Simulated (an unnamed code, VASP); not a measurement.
W3I in VASP and in the unnamed code

```
W I
1.0
     6.41709    0.00000    0.00000
    -3.20854    5.55736    0.00000
     0.00000    0.00000    5.15070
W I
6 2
Direct
  0.83300 0.66600 0.25000
  0.16700 0.83300 0.75000
  0.33400 0.16700 0.25000
  0.16700 0.33400 0.75000
  0.83300 0.16700 0.25000
  0.66600 0.83300 0.75000
  0.33333 0.66667 0.25000
  0.66667 0.33333 0.75000
```

Alike in both runs: task relaxation of cell and atoms; functional PBE; k mesh 3 × 3 × 4; occupations gaussian, width 0.1 eV; no spin polarisation.

|  | VASP | unnamed code |
| --- | --- | --- |
| version | VASP 6.6.1 | unnamed code |
| potentials or method | VASP PAW PBE potentials, release 64 (W_sv, I) | scalar-relativistic, plane waves, PAW |
| plane-wave cutoff (eV) | 600 | 420 |
| valence electrons in the cell | 98 | 118 |

```tsv
	VASP	unnamed code	unnamed code less VASP
gap on the k mesh at the Fermi level, each at its own relaxed structure (eV)	none	none	-
relaxed volume (Å³/atom)	18.13	22.35	+4.225
relaxed length of the cell vector where the two differ most in proportion (Å)	5.753	6.918	+1.1649
```

A gap of «none» marks a metal or a gap that the smearing closes. One of these differences is far larger than is usual between the two programs; its cause wasn't traced. VASP's potentials hold 98 valence electrons a cell and the unnamed code's 118, so a difference there can come from the potentials and not from the codes.

The k mesh is coarse, so the values compare programs but aren't converged. Spin-orbit coupling is off throughout. Noted on VASP's run: the volume moved by over 15 %.

Run times:

|  | VASP | unnamed code |
| --- | --- | --- |
| wall time | not given | 62 s |
| run on | 1 core | 1 thread |
| processor | virtual AMD Turin | Intel Xeon 6975P-C (Granite Rapids) |
| launch command | `mpirun -np 1 vasp_std > vasp.out` | `dft run input.yaml --threads 1 --pin off --max-ram 2560MiB --backend cpu --events-out ev --progress --plain --runs-dir out` |

Each time is that of a single run on a shared host, so it is rough. The unnamed code's time covers its whole relaxation, of 13 steps. The unnamed code was a development build.
